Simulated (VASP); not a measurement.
A run of VASP 6.6.1:

The input INCAR:

```
SYSTEM = Nb3C5
ALGO = Normal
EDIFF = 1E-7
EDIFFG = -0.08
ENCUT = 600
GGA = PE
GGA_COMPAT = .FALSE.
IBRION = 2
ISIF = 3
ISMEAR = 0
LASPH = .TRUE.
LCHARG = .FALSE.
LREAL = .FALSE.
LWAVE = .FALSE.
NELM = 120
NELMIN = 4
NSW = 36
PREC = Accurate
SIGMA = 0.2
```

The input KPOINTS:

```
k-points
0
G
  3 3 3
  0 0 0
```

Contents of POSCAR:

```
Nb3C5
1.0
    4.8830782600      0.0000000000      0.0000000000
    0.0000000000      4.8830782600      0.0000000000
    0.0000000000      0.0000000000      4.8830782600
Nb C
3 5
Direct
    0.0000000000      0.5000000000      0.5000000000
    0.5000000000      0.0000000000      0.5000000000
    0.5000000000      0.5000000000      0.0000000000
    0.5000000000      0.0000000000      0.0000000000
    0.0000000000      0.5000000000      0.0000000000
    0.0000000000      0.0000000000      0.5000000000
    0.0000000000      0.0000000000      0.0000000000
    0.5000000000      0.5000000000      0.5000000000
```

Potentials or basis: VASP PAW PBE potentials, release 64 (Nb_sv, C).

Run with:

```sh
$ cat potpaw_PBE.64/Nb_sv/POTCAR potpaw_PBE.64/C/POTCAR > POTCAR
$ mpirun -np 1 vasp_std > vasp.out
```

Hardware: 1 thread of Intel(R) Xeon(R) Processor (Emerald Rapids), on a shared host.

**Question.** How long does it take, and how much memory?

**Answer.** It took 3.9 min on 1 thread of Intel(R) Xeon(R) Processor (Emerald Rapids), on a shared host, peak memory 0.26 GiB. Counts: scf iterations 93, k points 4, ion steps 5.
